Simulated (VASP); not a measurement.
# Si (C2/m) in VASP: further runs

The runs below take Si through single point, with LDA.

Program: VASP 6.6.1. These are calculated values, not measurements. Logs are shortened: lines on timing, memory, paths and dates and some standing lists are left out, and cuts for length are marked.

### 1 The cell of the first run

Symmetry: C2/m, No. 12, monoclinic system. Conventional cell: a = 4.185 Å, b = 3.271 Å, c = 4.185 Å, α = 90.00°, β = 102.84°, γ = 90.00°. Within 3.3 Å of Si (site symmetry m) lie 13 Si at 2.42 to 3.27 Å.

### 2 Single point, LDA (atoms displaced along a vibrational mode)

INCAR

```
SYSTEM = Si
ALGO     = Normal         ! electronic algorithm
EDIFF    = 1E-6           ! SCF threshold, eV
ENCUT    = 520            ! plane-wave cutoff, eV
ISIF     = 2              ! what is computed and relaxed
ISMEAR   = 0              ! smearing method
LASPH    = .True.         ! aspherical terms in the spheres
LCHARG   = .False.        ! write CHGCAR
LREAL    = .False.        ! projectors in reciprocal space
LWAVE    = .False.        ! write WAVECAR
NBANDS   = 11             ! bands
NELM     = 80             ! most SCF steps
PREC     = Accurate       ! precision mode
SIGMA    = 0.15           ! smearing width, eV
```

KPOINTS

```
k-points
0
Gamma
  24 24 14
  0 0 0
```

POSCAR

```
Si
1.0
   -1.6356629409     -1.6356629409      1.3048122898
   -1.6356629409      1.6356629409      1.3048122898
   -3.2713258818      0.0000000000     -2.6096245796
Si
2
Direct
    0.4539017970      0.4539017970      0.4939934019
    0.0460982030      0.0460982030      0.0060065981
```

Potentials or basis: VASP PAW LDA potentials, release 64 (Si).

Run with:

```
cat potpaw_LDA.64/Si/POTCAR > POTCAR
mpirun -np 1 vasp_std > vasp.out
```

OUTCAR:

```text
SYSTEM = Si
   EDIFF = 1E-6
   ENCUT = 520
   ISIF = 2
   ISMEAR = 0
   LASPH = .True.
   LREAL = .False.
   NELM = 80
   PREC = Accurate

 ion  position               nearest neighbor table
   1  0.454  0.454  0.494-   2 2.42   2 2.58   2 2.58   2 2.79   2 2.79   2 2.84   2 2.94
   2  0.046  0.046  0.006-   1 2.42   1 2.58   1 2.58   1 2.79   1 2.79   1 2.84   1 2.94

  LATTYP: Found a base centered monoclinic cell.
 ALAT       =     4.1846999261
 B/A-ratio  =     0.7817348770
 C/A-ratio  =     1.0000000000
 COS(beta)  =    -0.2222188357

  Lattice vectors:

 A1 = (   1.6356629409,   1.6356629409,  -1.3048122898)
 A2 = (   1.6356629409,  -1.6356629409,  -1.3048122898)
 A3 = (  -3.2713258818,   0.0000000000,  -2.6096245796)

Analysis of symmetry for initial positions (statically):
=====================================================================
 Subroutine PRICEL returns:
 Original cell was already a primitive cell.

 Routine SETGRP: Setting up the symmetry group for a
 base centered monoclinic supercell.

 Subroutine GETGRP returns: Found  4 space group operations
 (whereof  2 operations were pure point group operations)
 out of a pool of  4 trial point group operations.

The static configuration has the point symmetry C_1h.
 The point group associated with its full space group is C_2h.

Analysis of symmetry for dynamics (positions and initial velocities):
=====================================================================
 Subroutine PRICEL returns:
 Original cell was already a primitive cell.

 Routine SETGRP: Setting up the symmetry group for a
 base centered monoclinic supercell.

 Subroutine GETGRP returns: Found  4 space group operations
 (whereof  2 operations were pure point group operations)
 out of a pool of  4 trial point group operations.

The dynamic configuration has the point symmetry C_1h.
 The point group associated with its full space group is C_2h.

 Subroutine INISYM returns: Found  4 space group operations
 (whereof  2 operations are pure point group operations),
 and found     1 'primitive' translations

----------------------------------------------------------------------------------------

                                     Primitive cell

  volume of cell :      27.9271

  direct lattice vectors                    reciprocal lattice vectors
    -1.635662941 -1.635662941  1.304812290    -0.152843226 -0.305686451  0.191598441
    -1.635662941  1.635662941  1.304812290    -0.152843226  0.305686451  0.191598441
    -3.271325882  0.000000000 -2.609624580    -0.152843226  0.000000000 -0.191598441

  length of vectors
     2.655809034  2.655809034  4.184699926     0.391810184  0.391810184  0.245093888

  position of ions in fractional coordinates (direct lattice)
     0.453901797  0.453901797  0.493993402
     0.046098203  0.046098203  0.006006598

  ion indices of the primitive-cell ions
   primitive index   ion index
                 1           1
                 2           2

----------------------------------------------------------------------------------------

 KPOINTS: k-points

Automatic generation of k-mesh.
 Grid dimensions read from file:
 generate k-points for:   24   24   14

 Generating k-lattice:

  Cartesian coordinates                     Fractional coordinates (reciprocal lattice)
    -0.006368468 -0.012736935  0.007983268     0.041666667  0.000000000 -0.000000000
    -0.006368468  0.012736935  0.007983268     0.000000000  0.041666667 -0.000000000
    -0.010917373  0.000000000 -0.013685603    -0.000000000 -0.000000000  0.071428571

  Length of vectors
     0.016325424  0.016325424  0.017506706

  Shift w.r.t. Gamma in fractional coordinates (k-lattice)
     0.000000000  0.000000000  0.000000000

 Subroutine IBZKPT returns following result:
 ===========================================

 Found   2114 irreducible k-points:

 Following reciprocal coordinates:
            Coordinates               Weight
  0.000000  0.000000  0.000000      1.000000
  0.041667 -0.000000  0.000000      4.000000
  0.083333 -0.000000  0.000000      4.000000
  0.125000 -0.000000  0.000000      4.000000
  0.166667 -0.000000  0.000000      4.000000
  0.208333 -0.000000  0.000000      4.000000
[... 16 lines left out ...]
  0.416667  0.041667  0.000000      4.000000
  0.458333  0.041667  0.000000      4.000000
 [... further k-points ...]
   k-points           NKPTS =   2114   k-points in BZ     NKDIM =   2114   number of bands    NBANDS=     11
   number of dos      NEDOS =    301   number of ions     NIONS =      2
   total plane-waves  NPLWV =  12800
   dimension x,y,z NGX =    20 NGY =   20 NGZ =   32
   dimension x,y,z NGXF=    40 NGYF=   40 NGZF=   64
   ions per type =               2
   NGX,Y,Z   is equivalent  to a cutoff of  12.52, 12.52, 12.71 a.u.
   NGXF,Y,Z  is equivalent  to a cutoff of  25.04, 25.04, 25.43 a.u.
 SYSTEM =  Si
   PREC   = accura    normal or accurate (medium, high low for compatibility)
   ISTART =      0    job   : 0-new  1-cont  2-samecut
   ICHARG =      2    charge: 1-file 2-atom 10-const
   ISPIN  =      1    spin polarized calculation?
   LNONCOLLINEAR =      F non collinear calculations
   LSORBIT =      F    spin-orbit coupling
   LASPH  =      T    aspherical Exc in radial PAW
   ENCUT  =  520.0 eV  38.22 Ry    6.18 a.u.   4.94  4.94  7.78*2*pi/ulx,y,z
   NELM   =     80;   NELMIN=  2; NELMDL= -5     # of ELM steps
   EDIFF  = 0.1E-05   stopping-criterion for ELM
   LREAL  =      F    real-space projection
[... 7 lines left out ...]
   TEBEG  =    0.0;   TEEND  =   0.0 temperature during run
   PSTRESS=    0.0 pullay stress
   NELECT =       8.0000    total number of electrons
   NUPDOWN=      -1.0000    fix difference up-down
   EMIN   =  10.00;   EMAX   =-10.00  energy-range for DOS
   EFERMI =   0.00;   METHOD = LEGACY
   ISMEAR =     0;   SIGMA  =   0.15  broadening in eV -4-tet -1-fermi 0-gaus
   EFERMI_NEDOS =   21; number of points for ismear=-14 and -15
   IALGO  =     38    algorithm
   IMIX   =      4    mixing-type and parameters
     AMIX     =   0.40;   BMIX     =  1.00
     AMIX_MAG =   1.60;   BMIX_MAG =  1.00
  volume/ion in A,a.u.               =      13.96        94.23
  Fermi-wavevector in a.u.,A,eV,Ry     =   1.079186  2.039366 15.845920  1.164642
  Thomas-Fermi vector in A             =   2.215144
   LORBIT       =      0    0 simple, 1 ext, 2 COOP (PROOUT), +10 PAW based schemes
   GGA     = CA    functional components
   LHFCALC =     F    Hartree Fock is set to
   AEXX    =    0.0000 exact exchange contribution
   IVDW    =     0    specifies the selected vdW correction
   LEPSILON=     F    determine dielectric tensor
   LRPA    =     F    only Hartree local field effects (RPA)
 non-spin polarized calculation
 Gauss-broadening in eV      SIGMA  =   0.15
  energy-cutoff  :      520.00
  volume of cell :       27.93
 maximum number of plane-waves:       770
   NGX =  9   NGY =  9   NGZ = 15

 number of electron       8.0000000 magnetization

 Free energy of the ion-electron system (eV)
  ---------------------------------------------------
  ext. energy  EPLUGINS =         0.00000000
  ---------------------------------------------------
  free energy    TOTEN  =       -11.11129378 eV

  energy without entropy =      -11.10218594  energy(sigma->0) =      -11.10673986

 E-fermi :  10.5157     XC(G=0): -11.3863

 val. band max:       10.5153294528   @ k =   0.4583   0.0417   0.0000
 cond. band min:      10.5167030096   @ k =  -0.4583   0.2917   0.2143
 fundamental gap:      0.0013735568
 Fermi energy:        10.5157479474

 k-point     1 :       0.0000    0.0000    0.0000
  band No.  band energies     occupation
      1      -4.1710      2.00000
      2       4.1163      2.00000
      3       4.5911      2.00000
      4      15.3026      0.00000
      5      16.6649      0.00000
      6      17.0096      0.00000
      7      19.1656      0.00000
      8      20.1218      0.00000
      9      20.3785      0.00000
     10      20.8809      0.00000
     11      23.2574      0.00000

 k-point     2 :       0.0417   -0.0000    0.0000
  band No.  band energies     occupation
      1      -4.1326      2.00000
      2       4.1049      2.00000
      3       4.6752      2.00000
      4      14.7653      0.00000
      5      16.1298      0.00000
      6      17.7447      0.00000
      7      18.9271      0.00000
      8      19.9595      0.00000
      9      20.4449      0.00000
     10      21.4004      0.00000
     11      23.4115      0.00000

 k-point     3 :       0.0833   -0.0000    0.0000
  band No.  band energies     occupation
      1      -4.0174      2.00000
      2       4.1035      2.00000
      3       4.8938      2.00000
      4      13.5143      0.00000
      5      15.9258      0.00000
      6      17.9028      0.00000
      7      18.3170      0.00000
      8      20.2360      0.00000
      9      21.0035      0.00000
     10      21.9720      0.00000
     11      23.4715      0.00000

 k-point     4 :       0.1250   -0.0000    0.0000
  band No.  band energies     occupation
      1      -3.8256      2.00000
      2       4.1491      2.00000
      3       5.2093      2.00000
      4      12.1179      0.00000
      5      15.8281      0.00000
      6      16.7447      0.00000
      7      18.7374      0.00000
      8      20.1310      0.00000
      9      21.5926      0.00000
     10      22.4836      0.00000
     11      23.3652      0.00000
[... 239 lines left out ...]
 k-point    22 :       0.3750    0.0417    0.0000
  band No.  band energies     occupation
      1      -1.2029      2.00000
      2       4.4037      2.00000
      3       5.9057      2.00000
      4       8.6987      2.00000
      5      10.8072      0.00600
      6      14.6707      0.00000
      7      17.5322      0.00000
      8      18.2391      0.00000
      9      20.2435      0.00000
     10      21.3479      0.00000
     11      22.6275      0.00000

 k-point    23 :       0.4167    0.0417    0.0000
  band No.  band energies     occupation
      1      -0.5123      2.00000
      2       3.4582      2.00000
      3       6.2886      2.00000
      4       9.3045      2.00000
      5      10.1214      1.99980
      6      13.5932      0.00000
      7      17.1809      0.00000
      8      18.1628      0.00000
      9      20.1415      0.00000
     10      21.3644      0.00000
     11      23.3203      0.00000

 k-point    24 :       0.4583    0.0417    0.0000
  band No.  band energies     occupation
      1       0.2333      2.00000
      2       2.5065      2.00000
      3       6.8136      2.00000
      4       8.9576      2.00000
      5      10.5153      1.00315
      6      12.5629      0.00000
      7      16.6969      0.00000
      8      18.2634      0.00000
      9      20.0215      0.00000
     10      21.5052      0.00000
     11      24.1569      0.00000

 [... further k-points ...]

------------------------ aborting loop because EDIFF is reached ----------------------------------------

  FORCE on cell =-STRESS in cart. coord.  units (eV):
  Direction    XX          YY          ZZ          XY          YZ          ZX
  --------------------------------------------------------------------------------------
  -------------------------------------------------------------------------------------
  Total        0.0624607      0.0825602      0.5940950      0.0000000      0.0000000      0.2548407
  in kB        3.5833698      4.7364814     34.0832391      0.0000000      0.0000000     14.6202114
  external PRESSURE =      14.1343635 kB  Pullay stress =       0.0000000 kB

 VOLUME and BASIS-vectors are now :
 -----------------------------------------------------------------------------
  energy-cutoff  :      520.00
  volume of cell :       27.93
      direct lattice vectors                 reciprocal lattice vectors
    -1.635662941 -1.635662941  1.304812290    -0.152843226 -0.305686451  0.191598441
    -1.635662941  1.635662941  1.304812290    -0.152843226  0.305686451  0.191598441
    -3.271325882  0.000000000 -2.609624580    -0.152843226  0.000000000 -0.191598441

 POSITION                                       TOTAL-FORCE (eV/Angst)
 -----------------------------------------------------------------------------------
     -3.10087      0.00000     -0.10462        -0.016282      0.000000      0.164951
     -0.17045      0.00000      0.10462         0.016282      0.000000     -0.164951
 -----------------------------------------------------------------------------------
    total drift:                               -0.000000      0.000000      0.000000

  FREE ENERGIE OF THE ION-ELECTRON SYSTEM (eV)
  ---------------------------------------------------
  free  energy   TOTEN  =       -11.1112937843 eV

  energy  without entropy=      -11.1021859413  energy(sigma->0) =      -11.10673986
```

Run time: 4.8 min. Hardware: 1 thread of Intel Xeon 6975P-C, shared host; peak memory 0.55 GiB.

What came out:

| Quantity | Value |
| --- | --- |
| Free energy | -11.1113 eV |
| Pressure | 1.4 GPa |
| Largest force | 0.166 eV/Å |
| Band gap on the k mesh | zero (bands 4 and 5 overlap by 8.53 eV) |

Forces on the atoms (eV/Å):
```
Si  -0.016  0.000  0.165
Si   0.016  0.000 -0.165
```

Stress tensor (GPa, compression positive):
```
0.36 0.00 1.46
0.00 0.47 0.00
1.46 0.00 3.41
```

Caveat: the cell differs from its parent crystal (atoms displaced along a vibrational mode).

### 3 Single point, LDA (atoms displaced along a vibrational mode)

INCAR

```
PREC = Accurate
ENCUT = 520
EDIFF = 1E-6
ISMEAR = 0
SIGMA = 0.15
LREAL = F
LASPH = T
NELM = 80
ALGO = Normal
ISIF = 2
LWAVE = F
LCHARG = T
GGA = CA
LELF = T
LVHAR = T
NBANDS = 11
```

KPOINTS

```
regular mesh
0
Gamma
  24 24 14
```

POSCAR

```
Si
1.0
   -1.6356629409     -1.6356629409      1.3048122898
   -1.6356629409      1.6356629409      1.3048122898
   -3.2713258818      0.0000000000     -2.6096245796
Si
2
Direct
    0.5345736522      0.5345736522      0.5045049485
   -0.0345736522     -0.0345736522     -0.0045049485
```

Potentials or basis: VASP PAW LDA potentials, release 64 (Si).

Run with:

```
cat potpaw_LDA.64/Si/POTCAR > POTCAR
mpirun -np 1 vasp_std > vasp.out
```

Run time: 4.5 min. Hardware: 1 thread of Intel Xeon 6975P-C, shared host; peak memory 0.56 GiB.

It converged, with:

* Free energy: -11.1202 eV
* Pressure: 0.8 GPa
* Largest force: 0.101 eV/Å
* Band gap on the k mesh: zero (bands 4 and 5 overlap by 8.66 eV)

Forces on the atoms (eV/Å):
```
Si   0.034  0.000 -0.095
Si  -0.034  0.000  0.095
```

Stress tensor (GPa, compression positive):
```
0.19 0.00 0.82
0.00 0.35 0.00
0.82 0.00 1.93
```

Levels at points of the mesh, in eV from the Fermi level:
| k point | band 2 | band 3 | band 4 | band 5 | band 6 | band 7 |
| --- | --- | --- | --- | --- | --- | --- |
| (0.00, 0.00, 0.00) | -6.39 | -5.94 | 4.77 | 6.21 | 6.47 | 8.85 |
| (0.50, 0.00, 0.00) | -8.95 | -2.97 | -2.40 | 0.67 | 1.17 | 6.68 |
| (0.50, 0.50, 0.00) | -5.97 | -2.50 | -2.39 | -1.78 | 1.02 | 4.76 |
| (0.00, 0.00, 0.50) | -12.41 | 3.80 | 3.89 | 5.18 | 5.93 | 7.08 |
| (0.50, 0.00, 0.50) | -7.51 | -6.36 | -5.84 | 4.91 | 6.21 | 6.36 |
| (0.50, 0.50, 0.50) | -6.01 | -2.77 | -1.70 | -0.69 | -0.33 | 1.63 |

Caveat: the cell differs from its parent crystal (atoms displaced along a vibrational mode).

### 4 Single point, LDA (atoms displaced along a vibrational mode)

INCAR

```
PREC = Accurate
ENCUT = 520
EDIFF = 1E-7
ISMEAR = 0
SIGMA = 0.15
LREAL = False
LASPH = True
NELM = 80
ALGO = Normal
ISIF = 2
LWAVE = False
LCHARG = False
NBANDS = 11
```

KPOINTS

```
Automatic mesh
0
Gamma
  24 24 14
```

POSCAR

```
Si
1.0
   -1.6356629409     -1.6356629409      1.3048122898
   -1.6356629409      1.6356629409      1.3048122898
   -3.2713258818      0.0000000000     -2.6096245796
Si
2
Direct
    0.4769508985      0.4769508985      0.4969967010
    0.0230491015      0.0230491015      0.0030032990
```

Run with:

```
cat potpaw_LDA.64/Si/POTCAR > POTCAR
mpirun -np 1 vasp_std > vasp.out
```

Wall time 5.4 min (1 thread of Intel Xeon 6975P-C, shared host); peak memory 0.55 GiB.

It converged, with:

* Free energy: -11.1270 eV
* Pressure: 0.4 GPa
* Largest force: 0.061 eV/Å
* Band gap on the k mesh: zero (bands 4 and 5 overlap by 8.77 eV)

Forces on the atoms (eV/Å):
```
Si  -0.037  0.000  0.048
Si   0.037  0.000 -0.048
```

Stress tensor (GPa, compression positive):
```
-0.04  0.00  0.37
 0.00  0.20  0.00
 0.37  0.00  0.93
```

Levels at points of the mesh, in eV from the Fermi level:
```
           k point  band 1  band 2  band 3  band 4  band 5  band 6  band 7  band 8
(0.00, 0.00, 0.00)  -14.69   -6.38   -5.94    4.76    6.25    6.45    9.04    9.44
(0.50, 0.00, 0.00)   -9.42   -9.05   -2.87   -2.49    0.74    1.08    6.71    7.05
(0.50, 0.50, 0.00)   -6.39   -5.96   -2.50   -2.45   -1.76    1.10    4.69    4.75
(0.00, 0.00, 0.50)  -12.59  -12.45    3.84    3.90    5.28    5.79    7.16    7.65
(0.50, 0.00, 0.50)   -8.63   -7.45   -6.37   -5.90    4.82    6.25    6.40    8.90
(0.50, 0.50, 0.50)   -6.02   -6.01   -2.60   -1.87   -0.64   -0.39    1.64    1.72
```

Caveat: the cell differs from its parent crystal (atoms displaced along a vibrational mode).

### 5 Summary

```csv
cell,gap on the mesh (eV),pressure (GPa),largest force (eV/Å)
"as given, atomic positions A",none,1.4,0.17
"as given, atomic positions B",none,0.8,0.10
"as given, atomic positions C",none,0.4,0.06
```

Alike in all rows: task single point; level LDA; potentials or basis VASP PAW LDA potentials, release 64 (Si); no spin polarisation; k mesh 24 × 24 × 14; cutoff (eV) 520; smearing gaussian 0.15 eV.

Absolute energies hang on the potentials; compare differences alone.
